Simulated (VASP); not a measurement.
SiO2, 6 atoms in the cell. The typed cell holds 6 atoms: a = 5.074 Å, b = 4.994 Å, c = 5.042 Å, α = 122.96°, β = 123.41°, γ = 83.94°. 

| Property | Result |
| --- | --- |
| Program | VASP 6.6.1 |
| Task | single point |
| Functional | PBE |
| Potentials or basis | VASP PAW PBE potentials, release 64 (Si, O) |
| Cutoff | 520 eV |
| k mesh | 6 × 6 × 8 |
| Occupations | gaussian, width 0.02 eV |
| Spin | no spin polarisation |
| Dipole correction | no |
| Further INCAR settings | ALGO = Normal; EDIFF = 1e-06; NBANDS = 25 |

Potentials or basis: VASP PAW PBE potentials, release 64 (Si, O).

Command:

```bash
$ cat potpaw_PBE.64/Si/POTCAR potpaw_PBE.64/O/POTCAR > POTCAR
$ mpirun -np 1 vasp_std > vasp.out
```

Hardware: 1 thread of Intel(R) Xeon(R) Platinum 8375C CPU @ 2.90GHz (Ice Lake), with other jobs on the host.

Estimate the wall time of this run.

Run time: 5.3 min on 1 thread of Intel(R) Xeon(R) Platinum 8375C CPU @ 2.90GHz (Ice Lake), on a shared host, peak memory 0.39 GiB. Counts: scf iterations 15, k points 148.
